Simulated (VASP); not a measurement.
# SiC (F-43m) in VASP: notebook

The runs below take SiC through single point, with LDA.

All numbers are computed with VASP 6.6.1; they aren't measurements. Logs are shortened: lines on timing, memory, paths and dates and some standing lists are left out, and cuts for length are marked.

### Step 1. The cell of the first run

The structure is cubic, space group F-43m (No. 216). The conventional cell has a = 4.329 Å, b = 4.329 Å, c = 4.329 Å, α = 90.00°, β = 90.00°, γ = 90.00°. Within 2.5 Å of Si (site symmetry -43m) lie 4 C at 1.87 Å. Within 2.5 Å of C (site symmetry -43m) lie 4 Si at 1.87 Å.

### Step 2. Single point, LDA

The input, INCAR:

```
PREC     = Accurate       # precision mode
ENCUT    = 600            # plane-wave cutoff, eV
EDIFF    = 1E-6           # SCF threshold, eV
ISMEAR   = 0              # smearing method
SIGMA    = 0.02           # smearing width, eV
LREAL    = F              # projectors in reciprocal space
LASPH    = T              # aspherical terms in the spheres
NELM     = 120            # most SCF steps
ALGO     = Normal         # electronic algorithm
ISIF     = 2              # what is computed and relaxed
LWAVE    = F              # write WAVECAR
LCHARG   = F              # write CHGCAR
GGA      = CA             # functional
NBANDS   = 11             # bands
GGA_COMPAT= F
```

The input, KPOINTS:

```
regular mesh
0
Gamma
  10 10 10
```

The input, POSCAR:

```
SiC
1.0
    0.0000000000      2.1645334606      2.1645334606
    2.1645334606      0.0000000000      2.1645334606
    2.1645334606      2.1645334606      0.0000000000
Si C
1 1
Direct
    0.0000000000      0.0000000000      0.0000000000
    0.2500000000      0.2500000000      0.2500000000
```

Potentials or basis: VASP PAW LDA potentials, release 64 (Si, C).

Run with:

```bash
$ cat potpaw_LDA.64/Si/POTCAR potpaw_LDA.64/C/POTCAR > POTCAR
$ mpirun -np 1 vasp_std > vasp.out
```

OUTCAR:

```text
PREC = Accurate
   ENCUT = 600
   EDIFF = 1E-6
   ISMEAR = 0
   LREAL = F
   LASPH = T
   NELM = 120
   ISIF = 2
   GGA = CA

 ion  position               nearest neighbor table
   1  0.000  0.000  0.000-   2 1.87   2 1.87   2 1.87   2 1.87
   2  0.250  0.250  0.250-   1 1.87   1 1.87   1 1.87   1 1.87

  LATTYP: Found a face centered cubic cell.
 ALAT       =     4.3290669212

  Lattice vectors:

 A1 = (   0.0000000000,   2.1645334606,   2.1645334606)
 A2 = (   2.1645334606,   0.0000000000,   2.1645334606)
 A3 = (   2.1645334606,   2.1645334606,   0.0000000000)

Analysis of symmetry for initial positions (statically):
=====================================================================
 Subroutine PRICEL returns:
 Original cell was already a primitive cell.

 Routine SETGRP: Setting up the symmetry group for a
 face centered cubic supercell.

 Subroutine GETGRP returns: Found 24 space group operations
 (whereof 24 operations were pure point group operations)
 out of a pool of 48 trial point group operations.

The static configuration has the point symmetry T_d .

Analysis of symmetry for dynamics (positions and initial velocities):
=====================================================================
 Subroutine PRICEL returns:
 Original cell was already a primitive cell.

 Routine SETGRP: Setting up the symmetry group for a
 face centered cubic supercell.

 Subroutine GETGRP returns: Found 24 space group operations
 (whereof 24 operations were pure point group operations)
 out of a pool of 48 trial point group operations.

The dynamic configuration has the point symmetry T_d .

 Subroutine INISYM returns: Found 24 space group operations
 (whereof 24 operations are pure point group operations),
 and found     1 'primitive' translations

----------------------------------------------------------------------------------------

                                     Primitive cell

  volume of cell :      20.2826

  direct lattice vectors                    reciprocal lattice vectors
     0.000000000  2.164533461  2.164533461    -0.230996660  0.230996660  0.230996660
     2.164533461  0.000000000  2.164533461     0.230996660 -0.230996660  0.230996660
     2.164533461  2.164533461  0.000000000     0.230996660  0.230996660 -0.230996660

  length of vectors
     3.061112576  3.061112576  3.061112576     0.400097952  0.400097952  0.400097952

  position of ions in fractional coordinates (direct lattice)
     0.000000000  0.000000000  0.000000000
     0.250000000  0.250000000  0.250000000

  ion indices of the primitive-cell ions
   primitive index   ion index
                 1           1
                 2           2

----------------------------------------------------------------------------------------

 KPOINTS: regular mesh

Automatic generation of k-mesh.
 Grid dimensions read from file:
 generate k-points for:   10   10   10

 Generating k-lattice:

  Cartesian coordinates                     Fractional coordinates (reciprocal lattice)
    -0.023099666  0.023099666  0.023099666     0.100000000  0.000000000  0.000000000
     0.023099666 -0.023099666  0.023099666     0.000000000  0.100000000  0.000000000
     0.023099666  0.023099666 -0.023099666     0.000000000  0.000000000  0.100000000

  Length of vectors
     0.040009795  0.040009795  0.040009795

  Shift w.r.t. Gamma in fractional coordinates (k-lattice)
     0.000000000  0.000000000  0.000000000

 Subroutine IBZKPT returns following result:
 ===========================================

 Found     47 irreducible k-points:

 Following reciprocal coordinates:
            Coordinates               Weight
  0.000000  0.000000  0.000000      1.000000
  0.100000  0.000000  0.000000      8.000000
  0.200000  0.000000  0.000000      8.000000
  0.300000  0.000000  0.000000      8.000000
  0.400000  0.000000  0.000000      8.000000
  0.500000  0.000000  0.000000      4.000000
[... 16 lines left out ...]
  0.300000  0.300000  0.000000      6.000000
  0.400000  0.300000  0.000000     24.000000
 [... further k-points ...]
   k-points           NKPTS =     47   k-points in BZ     NKDIM =     47   number of bands    NBANDS=     11
   number of dos      NEDOS =    301   number of ions     NIONS =      2
   total plane-waves  NPLWV =  13824
   dimension x,y,z NGX =    24 NGY =   24 NGZ =   24
   dimension x,y,z NGXF=    48 NGYF=   48 NGZF=   48
   ions per type =               1   1
   NGX,Y,Z   is equivalent  to a cutoff of  13.03, 13.03, 13.03 a.u.
   NGXF,Y,Z  is equivalent  to a cutoff of  26.07, 26.07, 26.07 a.u.
 SYSTEM =  unknown system
   PREC   = accura    normal or accurate (medium, high low for compatibility)
   ISTART =      0    job   : 0-new  1-cont  2-samecut
   ICHARG =      2    charge: 1-file 2-atom 10-const
   ISPIN  =      1    spin polarized calculation?
   LNONCOLLINEAR =      F non collinear calculations
   LSORBIT =      F    spin-orbit coupling
   LASPH  =      T    aspherical Exc in radial PAW
   ENCUT  =  600.0 eV  44.10 Ry    6.64 a.u.   6.11  6.11  6.11*2*pi/ulx,y,z
   NELM   =    120;   NELMIN=  2; NELMDL= -5     # of ELM steps
   EDIFF  = 0.1E-05   stopping-criterion for ELM
   LREAL  =      F    real-space projection
   EDIFFG = 0.1E-04   stopping-criterion for IOM
   NSW    =      0    number of steps for IOM
   IBRION =     -1    ionic relax: 0-MD 1-quasi-New 2-CG
   NFREE  =      0    steps in history (QN), initial steepest desc. (CG)
   ISIF   =      2    stress and relaxation
   ISYM   =      2    0-nonsym 1-usesym 2-fastsym
   POTIM  = 0.5000    time-step for ionic-motion
   TEBEG  =    0.0;   TEEND  =   0.0 temperature during run
   PSTRESS=    0.0 pullay stress
   NELECT =       8.0000    total number of electrons
   NUPDOWN=      -1.0000    fix difference up-down
   EMIN   =  10.00;   EMAX   =-10.00  energy-range for DOS
   EFERMI =   0.00;   METHOD = LEGACY
   ISMEAR =     0;   SIGMA  =   0.02  broadening in eV -4-tet -1-fermi 0-gaus
   EFERMI_NEDOS =   21; number of points for ismear=-14 and -15
   IALGO  =     38    algorithm
   IMIX   =      4    mixing-type and parameters
     AMIX     =   0.40;   BMIX     =  1.00
     AMIX_MAG =   1.60;   BMIX_MAG =  1.00
  volume/ion in A,a.u.               =      10.14        68.44
  Fermi-wavevector in a.u.,A,eV,Ry     =   1.200597  2.268799 19.611883  1.441433
  Thomas-Fermi vector in A             =   2.336428
   LORBIT       =      0    0 simple, 1 ext, 2 COOP (PROOUT), +10 PAW based schemes
   GGA     = CA    functional components
   LHFCALC =     F    Hartree Fock is set to
   AEXX    =    0.0000 exact exchange contribution
   IVDW    =     0    specifies the selected vdW correction
   LEPSILON=     F    determine dielectric tensor
   LRPA    =     F    only Hartree local field effects (RPA)
 non-spin polarized calculation
 Gauss-broadening in eV      SIGMA  =   0.02
  energy-cutoff  :      600.00
  volume of cell :       20.28
 maximum number of plane-waves:       700
   NGX = 13   NGY = 13   NGZ = 13

 number of electron       8.0000000 magnetization

 Free energy of the ion-electron system (eV)
  ---------------------------------------------------
  ext. energy  EPLUGINS =         0.00000000
  ---------------------------------------------------
  free energy    TOTEN  =       -16.64463217 eV

  energy without entropy =      -16.64463217  energy(sigma->0) =      -16.64463217

 E-fermi :   8.3861     XC(G=0): -11.6418

 val. band max:        8.2897557705   @ k =   0.0000   0.0000   0.0000
 cond. band min:       9.5775905771   @ k =   0.5000   0.5000   0.0000
 fundamental gap:      1.2878348066
 Fermi energy:         8.3860807117

 k-point     1 :       0.0000    0.0000    0.0000
  band No.  band energies     occupation
      1      -7.1828      2.00000
      2       8.2898      2.00000
      3       8.2898      2.00000
      4       8.2898      2.00000
      5      14.8172      0.00000
      6      15.6204      0.00000
      7      15.6204      0.00000
      8      15.6204      0.00000
      9      22.8663      0.00000
     10      22.8663      0.00000
     11      24.7728      0.00000

 k-point     2 :       0.1000    0.0000    0.0000
  band No.  band energies     occupation
      1      -6.9838      2.00000
      2       7.2887      2.00000
      3       8.1547      2.00000
      4       8.1547      2.00000
      5      14.9874      0.00000
      6      15.8654      0.00000
      7      15.8654      0.00000
      8      15.9581      0.00000
      9      21.8880      0.00000
     10      21.8880      0.00000
     11      24.5280      0.00000

 k-point     3 :       0.2000    0.0000    0.0000
  band No.  band energies     occupation
      1      -6.3945      2.00000
      2       5.1606      2.00000
      3       7.8454      2.00000
      4       7.8454      2.00000
      5      14.6279      0.00000
      6      16.2210      0.00000
      7      16.2210      0.00000
      8      17.1786      0.00000
      9      21.2100      0.00000
     10      21.2100      0.00000
     11      23.6628      0.00000

 k-point     4 :       0.3000    0.0000    0.0000
  band No.  band energies     occupation
      1      -5.4484      2.00000
      2       2.8188      2.00000
      3       7.5274      2.00000
      4       7.5274      2.00000
      5      14.2159      0.00000
      6      16.0654      0.00000
      7      16.0654      0.00000
      8      18.0906      0.00000
      9      22.0428      0.00000
     10      22.0428      0.00000
     11      23.4237      0.00000
[... 239 lines left out ...]
 k-point    22 :      -0.2000    0.2000    0.0000
  band No.  band energies     occupation
      1      -5.1316      2.00000
      2       3.4976      2.00000
      3       5.0153      2.00000
      4       7.6403      2.00000
      5      14.8534      0.00000
      6      16.4056      0.00000
      7      16.6822      0.00000
      8      17.5015      0.00000
      9      19.8240      0.00000
     10      23.7083      0.00000
     11      27.5509      0.00000

 k-point    23 :       0.3000    0.3000    0.0000
  band No.  band energies     occupation
      1      -4.8617      2.00000
      2       3.9786      2.00000
      3       5.8914      2.00000
      4       5.8914      2.00000
      5      11.4157      0.00000
      6      13.8624      0.00000
      7      19.8643      0.00000
      8      19.8643      0.00000
      9      20.8195      0.00000
     10      25.4651      0.00000
     11      30.0653      0.00000

 k-point    24 :       0.4000    0.3000    0.0000
  band No.  band energies     occupation
      1      -3.9675      2.00000
      2       2.7328      2.00000
      3       5.0842      2.00000
      4       5.6259      2.00000
      5      11.1086      0.00000
      6      13.8750      0.00000
      7      19.9877      0.00000
      8      20.2565      0.00000
      9      22.1090      0.00000
     10      26.4367      0.00000
     11      29.7111      0.00000

 [... further k-points ...]
[... 5 lines left out ...]
  --------------------------------------------------------------------------------------
  -------------------------------------------------------------------------------------
  Total        0.0311184      0.0311184      0.0311184      0.0000000      0.0000000     -0.0000000
  in kB        2.4581288      2.4581288      2.4581288      0.0000000      0.0000000     -0.0000000
  external PRESSURE =       2.4581288 kB  Pullay stress =       0.0000000 kB

 VOLUME and BASIS-vectors are now :
 -----------------------------------------------------------------------------
  energy-cutoff  :      600.00
  volume of cell :       20.28
      direct lattice vectors                 reciprocal lattice vectors
     0.000000000  2.164533461  2.164533461    -0.230996660  0.230996660  0.230996660
     2.164533461  0.000000000  2.164533461     0.230996660 -0.230996660  0.230996660
     2.164533461  2.164533461  0.000000000     0.230996660  0.230996660 -0.230996660

 POSITION                                       TOTAL-FORCE (eV/Angst)
 -----------------------------------------------------------------------------------
      0.00000      0.00000      0.00000         0.000000      0.000000     -0.000000
      1.08227      1.08227      1.08227        -0.000000     -0.000000      0.000000
 -----------------------------------------------------------------------------------
    total drift:                                0.000000      0.000000      0.000000

  FREE ENERGIE OF THE ION-ELECTRON SYSTEM (eV)
  ---------------------------------------------------
  free  energy   TOTEN  =       -16.6446321654 eV

  energy  without entropy=      -16.6446321654  energy(sigma->0) =      -16.64463217
```

Run time: 5.7 s. Hardware: 1 thread of Intel Xeon 8481C, shared host; peak memory 0.13 GiB.

Results:

```yaml
Free_energy: -16.6446 eV
Pressure: 0.2 GPa
Band_gap_on_the_k_mesh: 1.29 eV (least direct gap 4.52 eV)
```

### Step 3. Single point, LDA

The input, INCAR:

```
SYSTEM = SiC
PREC = Accurate
ENCUT = 600
EDIFF = 1E-6
ISMEAR = 0
SIGMA = 0.02
LREAL = .FALSE.
LASPH = .TRUE.
NELM = 120
ALGO = Normal
ISIF = 2
LWAVE = .FALSE.
LCHARG = .TRUE.
LELF = .TRUE.
LVHAR = .TRUE.
NBANDS = 11
GGA_COMPAT = .FALSE.
```

The input, KPOINTS:

```
regular mesh
0
G
  12 12 12
  0 0 0
```

POSCAR is that of step 2.

Potentials or basis: VASP PAW LDA potentials, release 64 (Si, C).

Run with:

```bash
$ cat potpaw_LDA.64/Si/POTCAR potpaw_LDA.64/C/POTCAR > POTCAR
$ mpirun -np 1 vasp_std > vasp.out
```

Wall time 5.5 s (1 thread of Intel Xeon 8481C, shared host); peak memory 0.13 GiB.

The run converged. Its results:

| Property | Result |
| --- | --- |
| Free energy | -16.6448 eV |
| Pressure | 0.2 GPa |
| Band gap on the k mesh | 1.29 eV (least direct gap 4.52 eV) |

Levels at points of the mesh, in eV from the valence-band top:
```tsv
k point	band 2	band 3	band 4	band 5	band 6	band 7
(0.00, 0.00, 0.00)	0.00	0.00	0.00	6.53	7.33	7.33
(0.50, 0.00, 0.00)	-8.67	-1.06	-1.06	5.57	7.21	7.21
(0.50, 0.50, 0.00)	-7.88	-3.23	-3.23	1.29	4.26	14.06
```
